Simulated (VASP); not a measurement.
# Fe (P6_3/mmc) in VASP: notebook, part 2 of 2

VASP 6.6.1.

**3. Single point, PBEsol (volume scaled by 0.9405)**

INCAR reads:

```
ALGO     = Normal         # electronic algorithm
EDIFF    = 1E-6           # SCF threshold, eV
ENCUT    = 520            # plane-wave cutoff, eV
GGA      = PS             # functional
ISIF     = 2              # what is computed and relaxed
ISMEAR   = -1             # smearing method
LASPH    = True           # aspherical terms in the spheres
LCHARG   = False          # write CHGCAR
LREAL    = False          # projectors in reciprocal space
LWAVE    = False          # write WAVECAR
NBANDS   = 15             # bands
NELM     = 100            # most SCF steps
PREC     = Accurate       # precision mode
SIGMA    = 0.08           # smearing width, eV
```

KPOINTS reads:

```
k-points
0
Gamma
  17 17 10
```

POSCAR reads:

```
Fe
1.0
    2.3848896599      0.0000000000      0.0000000000
   -1.1924448299      2.0653750307      0.0000000000
    0.0000000000      0.0000000000      3.7641728074
Fe
2
Direct
    0.3333333333      0.6666666667      0.2500000000
    0.6666666667      0.3333333333      0.7500000000
```

Potentials or basis: VASP PAW PBE potentials, release 64 (Fe).

Launch:

```bash
$ cat potpaw_PBE.64/Fe/POTCAR > POTCAR
$ mpirun -np 1 vasp_std > vasp.out
```

Wall time 26 s (1 thread of AMD EPYC 9R14 (Zen 4), shared host); peak memory 0.13 GiB.

The run converged. Its results:

```yaml
Free_energy: -17.8303 eV
Pressure: 20.7 GPa
Band_gap_on_the_k_mesh: zero (band 8 reaches 8.84 eV, above the bottom of band 9 at 6.73 eV)
```

Stress tensor (GPa, compression positive):
```
20.07  0.00  0.00
 0.00 20.07  0.00
 0.00  0.00 21.82
```

Levels at points of the mesh, in eV from the Fermi level:
```tsv
k point	band 4	band 5	band 6	band 7	band 8	band 9	band 10	band 11	band 12	band 13
(0.00, 0.00, 0.00)	-1.92	-1.75	-1.37	-1.37	-0.98	-0.98	0.57	0.82	0.82	9.78
(0.00, 0.00, 0.50)	-2.36	-2.05	-2.05	-2.05	-2.05	0.37	0.37	0.37	0.37	18.34
```

Caveat: the PAW data sets were made with another functional, which shifts forces and pressure a little; the run has no spin polarisation. Spin polarisation is off, so any magnetic state and its effect on volume and gap are missing.

**4. Single point, PBEsol (volume scaled by 0.98)**

INCAR reads:

```
SYSTEM = Fe
PREC = Accurate
ENCUT = 520
EDIFF = 1E-6
ISMEAR = -1
SIGMA = 0.08
LREAL = .FALSE.
LASPH = .TRUE.
NELM = 100
ALGO = Normal
ISIF = 2
LWAVE = .FALSE.
LCHARG = .FALSE.
GGA = PS
NBANDS = 15
```

KPOINTS reads:

```
regular mesh
0
G
  17 17 10
  0 0 0
```

POSCAR reads:

```
Fe
1.0
    2.4178204650      0.0000000000      0.0000000000
   -1.2089102325      2.0938939445      0.0000000000
    0.0000000000      0.0000000000      3.8161488980
Fe
2
Direct
    0.3333333333      0.6666666667      0.2500000000
    0.6666666667      0.3333333333      0.7500000000
```

Potentials or basis: VASP PAW PBE potentials, release 64 (Fe).

Launch:

```bash
$ cat potpaw_PBE.64/Fe/POTCAR > POTCAR
$ mpirun -np 1 vasp_std > vasp.out
```

OUTCAR:

```text
SYSTEM = Fe
   PREC = Accurate
   ENCUT = 520
   EDIFF = 1E-6
   ISMEAR = -1
   LREAL = .FALSE.
   LASPH = .TRUE.
   NELM = 100
   ISIF = 2
   GGA = PS

 ion  position               nearest neighbor table
   1  0.333  0.667  0.250-   2 2.36   2 2.36   2 2.36   2 2.36   2 2.36   2 2.36
   2  0.667  0.333  0.750-   1 2.36   1 2.36   1 2.36   1 2.36   1 2.36   1 2.36

  LATTYP: Found a hexagonal cell.
 ALAT       =     2.4178204650
 C/A-ratio  =     1.5783425417

  Lattice vectors:

[... 620 lines left out ...]

------------------------ aborting loop because EDIFF is reached ----------------------------------------

  FORCE on cell =-STRESS in cart. coord.  units (eV):
  Direction    XX          YY          ZZ          XY          YZ          ZX
  --------------------------------------------------------------------------------------
  -------------------------------------------------------------------------------------
  Total        0.5667904      0.5667904      0.6931167      0.0000000      0.0000000      0.0000000
  in kB       47.0033745     47.0033745     57.4794919      0.0000000      0.0000000      0.0000000
  external PRESSURE =      50.4954136 kB  Pullay stress =       0.0000000 kB

 VOLUME and BASIS-vectors are now :
 -----------------------------------------------------------------------------
  energy-cutoff  :      520.00
  volume of cell :       19.32
      direct lattice vectors                 reciprocal lattice vectors
     2.417820465  0.000000000  0.000000000     0.413595639  0.238789553  0.000000000
    -1.208910233  2.093893944  0.000000000     0.000000000  0.477579107  0.000000000
     0.000000000  0.000000000  3.816148898     0.000000000  0.000000000  0.262044283

 POSITION                                       TOTAL-FORCE (eV/Angst)
 -----------------------------------------------------------------------------------
     -0.00000      1.39593      0.95404         0.000000      0.000000      0.000000
      1.20891      0.69796      2.86211        -0.000000     -0.000000      0.000000
 -----------------------------------------------------------------------------------
    total drift:                                0.000000     -0.000000     -0.000000

  FREE ENERGIE OF THE ION-ELECTRON SYSTEM (eV)
  ---------------------------------------------------
  free  energy   TOTEN  =       -17.8912956485 eV

  energy  without entropy=      -17.8395784953  energy(sigma->0) =      -17.86543707
```

OSZICAR:

```text
N       E                     dE             d eps       ncg     rms          rms(c)
DAV:   1     0.758653339463E+02    0.75865E+02   -0.72627E+03  6076   0.145E+03
DAV:   2    -0.192893721267E+02   -0.95155E+02   -0.84986E+02  5947   0.249E+02
DAV:   3    -0.213299152738E+02   -0.20405E+01   -0.19716E+01  7109   0.527E+01
DAV:   4    -0.213420764246E+02   -0.12161E-01   -0.12159E-01  7158   0.348E+00
DAV:   5    -0.213422281591E+02   -0.15173E-03   -0.15173E-03  7277   0.387E-01    0.195E+01
DAV:   6    -0.180970762342E+02    0.32452E+01   -0.12564E+01  6654   0.769E+01    0.207E+00
DAV:   7    -0.179347412263E+02    0.16234E+00   -0.76917E-01  7123   0.173E+01    0.105E+00
DAV:   8    -0.179055698353E+02    0.29171E-01   -0.42872E-03  8907   0.100E+00    0.534E-01
DAV:   9    -0.178912839272E+02    0.14286E-01   -0.24845E-03  8987   0.607E-01    0.655E-02
DAV:  10    -0.178913166188E+02   -0.32692E-04   -0.16600E-04  7668   0.223E-01    0.401E-02
DAV:  11    -0.178912952139E+02    0.21405E-04   -0.12449E-05  7973   0.774E-02    0.334E-03
DAV:  12    -0.178912956485E+02   -0.43458E-06   -0.65551E-07  4313   0.975E-03
   1 F= -.17891296E+02 E0= -.17865437E+02  d E =-.517172E-01
```

stdout:

```text
POSCAR found type information on POSCAR Fe
 POSCAR found :  1 types and       2 ions
 scaLAPACK will be used
 -----------------------------------------------------------------------------
|                                                                             |
|                                                                             |
|     You enforced a specific xc type in the INCAR file but a different       |
|     I HOPE YOU KNOW WHAT YOU ARE DOING!                                     |
|                                                                             |
 -----------------------------------------------------------------------------

 LDA part: xc-table for (Slater+PW92), standard interpolation
 POSCAR, INCAR and KPOINTS ok, starting setup
 FFT: planning ... GRIDC
 FFT: planning ... GRID_SOFT
 FFT: planning ... GRID
 WAVECAR not read
 entering main loop
```

Wall time 28 s (1 thread of AMD EPYC 9R14 (Zen 4), shared host); peak memory 0.13 GiB.

What came out:

* Free energy: -17.8913 eV
* Pressure: 5.0 GPa
* Band gap on the k mesh: zero (band 8 reaches 8.27 eV, above the bottom of band 9 at 6.30 eV)

Caveat: the PAW data sets were made with another functional, which shifts forces and pressure a little; the run has no spin polarisation.

**5. Summary**

```csv
cell,gap on the mesh (eV),pressure (GPa)
"a = 2.384, b = 2.384, c = 3.764 Å, angles 90.0, 90.0, 120.0°, 2 atoms",none,20.9
"a = 2.385, b = 2.385, c = 3.764 Å, angles 90.0, 90.0, 120.0°, 2 atoms",none,20.7
"a = 2.418, b = 2.418, c = 3.816 Å, angles 90.0, 90.0, 120.0°, 2 atoms",none,5.0
```

Alike in all rows: task single point; level PBEsol; potentials or basis VASP PAW PBE potentials, release 64 (Fe); no spin polarisation; k mesh 17 × 17 × 10; cutoff (eV) 520; smearing fermi-dirac 0.08 eV.

Caveats: the PAW data sets were made with another functional, which shifts forces and pressure a little; the run has no spin polarisation.

Total energies depend on the potentials used, so only differences within one code and one set of settings carry meaning.
